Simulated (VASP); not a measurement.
CsPb2Br5, 16 atoms in the cell. It takes space group I4/mcm (No. 140, tetragonal). The conventional cell has a = 8.305 Å, b = 8.305 Å, c = 14.068 Å, α = 90.00°, β = 90.00°, γ = 90.00°. Within 4.8 Å of Cs (site symmetry 422) lie 10 Br at 3.52 to 3.53 Å and 8 Pb at 4.70 Å. Pb (site symmetry m2m) has 8 Br at 2.96 to 3.23 Å and 1 Pb at 3.77 Å within 3.9 Å. Within 4.1 Å of Br (site symmetry 4/m) lie 4 Pb at 3.12 Å and 2 Cs at 3.52 Å and 8 Br at 3.71 Å. Br (site symmetry m) has 3 Pb at 2.96 to 3.23 Å and 7 Br at 3.52 to 4.01 Å and 2 Cs at 3.53 Å within 4.1 Å. 

```yaml
Program: VASP 6.6.1
Task: single point
Functional: PBE
Potentials_or_basis: VASP PAW PBE potentials, release 64 (Cs_sv, Pb_d, Br)
Cutoff: 520 eV
k_mesh: 4 × 4 × 4
Occupations: gaussian, width 0.01 eV
Spin: no spin polarisation
Dipole_correction: no
Further_INCAR_settings: LREAL = Auto; ALGO = Normal; EDIFF = 1e-06; NBANDS = 86
```

Potentials or basis: VASP PAW PBE potentials, release 64 (Cs_sv, Pb_d, Br).

Command:

```bash
$ cat potpaw_PBE.64/Cs_sv/POTCAR potpaw_PBE.64/Pb_d/POTCAR potpaw_PBE.64/Br/POTCAR > POTCAR
$ mpirun -np 1 vasp_std > vasp.out
```

Hardware: 1 thread of AMD EPYC (Zen 3), on a shared host.

Q: How long does it take, and how much memory?

A: Run time: 29 min on 1 thread of AMD EPYC (Zen 3), with other jobs on the host, peak memory 0.85 GiB. Counts: scf iterations 14, k points 13.
